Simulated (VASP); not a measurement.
A run of VASP 6.6.1:

INCAR

```
SYSTEM = Ta4O
PREC = Accurate
ENCUT = 520
EDIFF = 1E-6
ISMEAR = 0
SIGMA = 0.15
LREAL = .False.
LASPH = .True.
NELM = 100
ALGO = Normal
ISIF = 2
LWAVE = .False.
LCHARG = .False.
GGA = PS
NBANDS = 33
```

Contents of KPOINTS:

```
regular mesh
0
Gamma
  16 16 8
  0 0 0
```

The input POSCAR:

```
Ta4O
1.0
    2.9420551121      0.0000000000      0.0000000000
    0.0000000000      2.9420551121      0.0000000000
    0.0000000000      0.0000000000      8.7453185171
Ta O
4 1
Direct
    0.0000000000      0.0000000000      0.5000000000
    0.5000000000      0.5000000000      0.7827832025
    0.5000000000      0.5000000000      0.2172167975
    0.0000000000      0.0000000000      0.0000000000
    0.5000000000      0.5000000000      0.5000000000
```

Potentials or basis: VASP PAW PBE potentials, release 64 (Ta_pv, O).

The run is started by

```bash
$ cat potpaw_PBE.64/Ta_pv/POTCAR potpaw_PBE.64/O/POTCAR > POTCAR
$ mpirun -np 1 vasp_std > vasp.out
```

Hardware: 1 thread of Intel(R) Xeon(R) 6975P-C (Granite Rapids), with other jobs on the host.

Question: Estimate the wall time of this run.

Answer: Wall time 3.2 min on 1 thread of Intel(R) Xeon(R) 6975P-C (Granite Rapids) (shared host), peak memory 0.52 GiB. Counts: scf iterations 15, k points 225.
